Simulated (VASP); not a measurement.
Wanted: the native input for a VASP 6.6.1 run.

| Property | Result |
| --- | --- |
| Task | single point |
| Functional | PBE |
| Potentials or basis | VASP PAW PBE potentials, release 64 (P, Ga_d, As) |
| Cutoff | 520 eV |
| k mesh | 6 × 6 × 4 |
| Occupations | gaussian, width 0.01 eV |
| Spin | no spin polarisation |
| Dipole correction | no |
| Further INCAR settings | ALGO = Normal; EDIFF = 1e-06; NBANDS = 26 |

The structure of Ga2AsP lies in POSCAR:

```
Ga2AsP
1.0
    3.9783652249      0.0000000000      0.0000000000
    0.0000000000      3.9783652249      0.0000000000
    0.0000000000      0.0000000000      5.6171223265
P Ga As
1 2 1
Direct
    0.0000000000      0.0000000000      0.0000000000
    0.0000000000      0.5000000000      0.7590371077
    0.5000000000      0.0000000000      0.2409628923
    0.5000000000      0.5000000000      0.5000000000
```

These files were run (other wordings do the same):

INCAR

```
SYSTEM = Ga2AsP
ALGO = Normal ; EDIFF = 1E-6
ENCUT = 520 ; GGA = PE
ISIF = 2 ; ISMEAR = 0
LASPH = .True. ; LCHARG = .True.
LELF = .True. ; LREAL = .False.
LVHAR = .True. ; LWAVE = .False.
NBANDS = 26 ; NELM = 80
PREC = Accurate ; SIGMA = 0.01
```

KPOINTS

```
k-points
0
Gamma
  6 6 4
  0 0 0
```

Potentials or basis: VASP PAW PBE potentials, release 64 (P, Ga_d, As).

Launch:

```console
$ cat potpaw_PBE.64/P/POTCAR potpaw_PBE.64/Ga_d/POTCAR potpaw_PBE.64/As/POTCAR > POTCAR
$ mpirun -np 1 vasp_std > vasp.out
```

Results of the run:

| Quantity | Value |
| --- | --- |
| Pressure | 0.1 GPa |
| Largest force | 0.014 eV/Å |
| Band gap on the k mesh | 0.81 eV |

Run time: 68 s on 1 thread of Intel(R) Xeon(R) 6975P-C (Granite Rapids) (shared host), peak memory 0.22 GiB.
